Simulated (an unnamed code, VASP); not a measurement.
Two plane-wave programs on TiSi2

Contents of INCAR:

```
SYSTEM = TiSi2
PREC = Accurate ; ENCUT = 520
EDIFF = 1E-7 ; ISMEAR = 0
SIGMA = 0.15 ; LREAL = .False.
LASPH = .True. ; NELM = 60
ALGO = Normal ; ISIF = 2
LWAVE = .False. ; LCHARG = .True.
LELF = .True. ; LVHAR = .True.
NBANDS = 17
```

Contents of KPOINTS:

```
regular mesh
0
Gamma
  18 18 18
  0 0 0
```

File POSCAR:

```
TiSi2
1.0
   -1.4540925019      1.6852182440      4.1375118505
    1.4540925019     -1.6852182440      4.1375118505
    1.4540925019      1.6852182440     -4.1375118505
Ti Si
1 2
Direct
    0.0000000000      0.0000000000      0.0000000000
    0.3309289791      0.3309289791      0.0000000000
    0.6690710209      0.6690710209      0.0000000000
```

Input for the unnamed code:

```yaml
crystal:
  lattice:
    - [-1.4540925019, 1.685218244, 4.1375118505]
    - [1.4540925019, -1.685218244, 4.1375118505]
    - [1.4540925019, 1.685218244, -4.1375118505]
  atoms:
    - { symbol: Ti, position: [0.0, 0.0, 0.0] }
    - { symbol: Si, position: [0.3309289791, 0.3309289791, 0.0] }
    - { symbol: Si, position: [0.6690710209, 0.6690710209, 0.0] }
basis:
  ecutwfc: 520.0
kpoints:
  mp_grid: { grid: [18, 18, 18] }
hamiltonian:
  xc: lda
  pseudopotentials: { kind: paw, paw: { folder: soft_1 } }
scf:
  occupations: { method: gaussian, width: 0.15 }
output:
  forces: true
  stress: true
  eigenvalues: true
```

Alike in both runs: task single point; functional LDA; k mesh 18 × 18 × 18; occupations gaussian, width 0.15 eV; no spin polarisation.

|  | VASP | unnamed code |
| --- | --- | --- |
| version | VASP 6.6.1 | unnamed code |
| potentials or method | VASP PAW LDA potentials, release 64 (Ti_sv, Si) | scalar-relativistic, plane waves, PAW |
| plane-wave cutoff (eV) | 520 | 520 |
| valence electrons in the cell | 20 | 20 |

The unnamed code gave:

```
gap on the k mesh at the Fermi level (eV) : none
pressure (GPa)                            : 0.0
rms of the force components (eV/Å)        : 0.004
```

Question: Which values does VASP return?

Answer: gap on the k mesh at the Fermi level (eV): none; pressure (GPa): 0.2; rms of the force components (eV/Å): 0.005.

The unnamed code warns that its potentials were made for another functional, while VASP's fit it. LDA's correlation is that of Perdew and Zunger in VASP and of Perdew and Wang (1992) in the unnamed code. Atom by atom the forces differ by 0.002 eV/Å (rms over components). A gap of «none» marks a metal or a gap that the smearing closes.

Cost of the runs:

- unnamed code: 33 s of wall time on 2 threads of an Arm Neoverse N1, started by `dft run input.yaml --threads 2 --pin off --max-ram 4096MiB --backend cpu --events-out ev --progress --plain --runs-dir out`.

Each time is that of a single run on a shared host, so it is rough. A run may also have computed things that aren't shown. The unnamed code was a development build. These times show the scale of the cost.
